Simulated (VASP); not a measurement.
Si2W, 3 atoms in the cell. Symmetry: I4/mmm, No. 139, tetragonal system. Conventional cell: a = 3.212 Å, b = 3.212 Å, c = 8.038 Å, α = 90.00°, β = 90.00°, γ = 90.00°. Si (site symmetry 4mm) has 9 Si at 2.63 to 3.21 Å and 5 W at 2.64 to 2.68 Å within 3.5 Å. W (site symmetry 4/mmm) has 10 Si at 2.64 to 2.68 Å and 4 W at 3.21 Å within 3.5 Å.  This cell differs from its parent crystal: zz strain of +2 %.

| Property | Result |
| --- | --- |
| Program | VASP 6.6.1 |
| Task | electric field gradients |
| Functional | PBEsol |
| Potentials or basis | VASP PAW PBE potentials, release 64 (Si, W_sv) |
| Cutoff | 400 eV |
| k mesh | 18 × 18 × 18 |
| Occupations | fermi-dirac, width 0.03 eV |
| Spin | no spin polarisation |
| Dipole correction | no |
| Further INCAR settings | ALGO = Normal; EDIFF = 1e-08; NBANDS = 18 |

Potentials or basis: VASP PAW PBE potentials, release 64 (Si, W_sv).

Launch:

```bash
$ cat potpaw_PBE.64/Si/POTCAR potpaw_PBE.64/W_sv/POTCAR > POTCAR
$ mpirun -np 1 vasp_std > vasp.out
```

Hardware: 1 thread of Oxide Virtual Turin-like Processor, with other jobs on the host.

How long does it take, and how much memory?

Run time: 9.7 min on 1 thread of Oxide Virtual Turin-like Processor (shared host), peak memory 0.32 GiB. Counts: scf iterations 15, k points 480.
